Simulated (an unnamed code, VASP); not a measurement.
**TiAl3: VASP beside the unnamed code**

The input INCAR:

```
SYSTEM = TiAl3
PREC = Accurate
ENCUT = 500
EDIFF = 1E-6
ISMEAR = 0
SIGMA = 0.15
LREAL = .FALSE.
LASPH = .TRUE.
NELM = 120
ALGO = Normal
ISIF = 2
LWAVE = .FALSE.
LCHARG = .FALSE.
GGA = PS
NBANDS = 44
GGA_COMPAT = .FALSE.
```

The input KPOINTS:

```
Automatic mesh
0
G
  12 12 4
  0 0 0
```

POSCAR

```
TiAl3
1.0
    0.0000000000     -3.9483448101      0.0000000000
    0.0000000000      0.0000000000     -3.9483448101
   11.8450344303     -1.5793379240      0.0000000000
Ti Al
3 9
Direct
   -0.0333333333      1.0000000000      0.0833333333
   -0.1666666667      1.0000000000      0.4166666667
   -0.3000000000      1.0000000000      0.7500000000
    0.1333333333      0.0000000000      0.9166666667
    0.4000000000      0.0000000000      0.2500000000
    0.2666666667      0.0000000000      0.5833333333
   -0.3666666667      0.5000000000      0.9166666667
   -0.1000000000      0.5000000000      0.2500000000
   -0.2333333333      0.5000000000      0.5833333333
    0.2000000000      0.5000000000      0.7500000000
    0.4666666667      0.5000000000      0.0833333333
    0.3333333333      0.5000000000      0.4166666667
```

Input for the unnamed code:

```yaml
crystal:
  lattice:
    - [0.0, -3.9483448101, 0.0]
    - [0.0, 0.0, -3.9483448101]
    - [11.8450344302, -1.579337924, 0.0]
  atoms:
    - { symbol: Ti, position: [-0.0333333333, 1.0, 0.0833333333] }
    - { symbol: Ti, position: [-0.1666666667, 1.0, 0.4166666667] }
    - { symbol: Ti, position: [-0.3, 1.0, 0.75] }
    - { symbol: Al, position: [0.1333333333, 0.0, 0.9166666667] }
    - { symbol: Al, position: [0.4, 0.0, 0.25] }
    - { symbol: Al, position: [0.2666666667, 0.0, 0.5833333333] }
    - { symbol: Al, position: [-0.3666666667, 0.5, 0.9166666667] }
    - { symbol: Al, position: [-0.1, 0.5, 0.25] }
    - { symbol: Al, position: [-0.2333333333, 0.5, 0.5833333333] }
    - { symbol: Al, position: [0.2, 0.5, 0.75] }
    - { symbol: Al, position: [0.4666666667, 0.5, 0.0833333333] }
    - { symbol: Al, position: [0.3333333333, 0.5, 0.4166666667] }
basis:
  ecutwfc: 420
kpoints:
  mp_grid: { grid: [12, 12, 4] }
hamiltonian:
  xc: pbesol
scf:
  occupations: { method: gaussian, width: 0.15 }
output:
  forces: true
  stress: true
  eigenvalues: true
```

Alike in both runs: task single point; functional PBEsol; k mesh 12 × 12 × 4; occupations gaussian, width 0.15 eV; no spin polarisation.

```csv
,VASP,unnamed code
version,VASP 6.6.1,unnamed code
potentials or method,"VASP PAW PBE potentials, release 64 (Ti_sv, Al)","scalar-relativistic, plane waves, PAW"
plane-wave cutoff (eV),500,420
valence electrons in the cell,63,63
```

|  | VASP | unnamed code | unnamed code less VASP |
| --- | --- | --- | --- |
| gap on the k mesh at the Fermi level (eV) | none | none | - |
| pressure (GPa) | 8.9 | 8.8 | -0.12 |
| traceless stress, the component that is largest in VASP (GPa) | 19.38 | 19.31 | -0.061 |
| rms of the force components (eV/Å) | 2.619 | 2.611 | -0.0074 |

VASP's potentials were made for PBE, not for PBEsol. Atom by atom the forces differ by 0.009 eV/Å (rms over components). A gap of «none» marks a metal or a gap that the smearing closes.

Cost of the runs:

- unnamed code: 78 s of wall time on 2 threads of an Arm Neoverse V1, started by `dft run input.yaml --threads 2 --pin off --max-ram 5120MiB --backend cpu --events-out ev --progress --plain --runs-dir out`.

Each time is that of a single run on a host shared with other jobs, which can slow it. A time includes anything else that the run computed. The unnamed code was a development build.
